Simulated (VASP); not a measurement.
Wanted: the native input for a VASP 6.6.1 run.

| Property | Result |
| --- | --- |
| Task | single point |
| Functional | PBEsol |
| Potentials or basis | VASP PAW PBE potentials, release 64 (Si, Ge_d) |
| Cutoff | 410 eV |
| k mesh | 6 × 6 × 4 |
| Occupations | fermi-dirac, width 0.05 eV |
| Spin | no spin polarisation |
| Dipole correction | no |
| Further INCAR settings | ALGO = Normal; EDIFF = 1e-06; NBANDS = 31 |

The structure of SiGe3 (an interface model) lies in POSCAR:

```
SiGe3
1.0
    2.7163950000      2.7163950000      0.0000000000
   -2.7163950000      2.7163950000      0.0000000000
    0.0000000000      0.0000000000      5.7514680000
Si Ge
1 3
Direct
    0.0000000000      0.0000000000      0.0000000000
    0.5000000000      0.0000000000      0.2361480000
    0.0000000000      0.5000000000      0.7453830000
    0.5000000000      0.5000000000      0.4907650000
```

These files were run (other wordings do the same):

INCAR

```
SYSTEM = SiGe3
  ALGO = Normal
  EDIFF = 1E-6
  ENCUT = 410
  GGA = PS
  GGA_COMPAT = .False.
  ISIF = 2
  ISMEAR = -1
  LASPH = .True.
  LCHARG = .True.
  LELF = .True.
  LREAL = .False.
  LVHAR = .True.
  LWAVE = .False.
  NBANDS = 31
  NELM = 120
  PREC = Accurate
  SIGMA = 0.05
```

KPOINTS

```
k-points
0
Gamma
  6 6 4
  0 0 0
```

Potentials or basis: VASP PAW PBE potentials, release 64 (Si, Ge_d).

Command:

```bash
$ cat potpaw_PBE.64/Si/POTCAR potpaw_PBE.64/Ge_d/POTCAR > POTCAR
$ mpirun -np 1 vasp_std > vasp.out
```

Results of the run:

The pressure is 2.7 GPa, the largest force is 0.714 eV/Å and the band gap on the k mesh is zero (band 23 reaches 5.71 eV, above the bottom of band 24 at 5.58 eV).

Caveat: the PAW data sets were made with another functional, which shifts forces and pressure a little.

Wall time 2.3 min on 1 thread of Intel Xeon 8259CL, with other jobs on the host, peak memory 0.22 GiB.
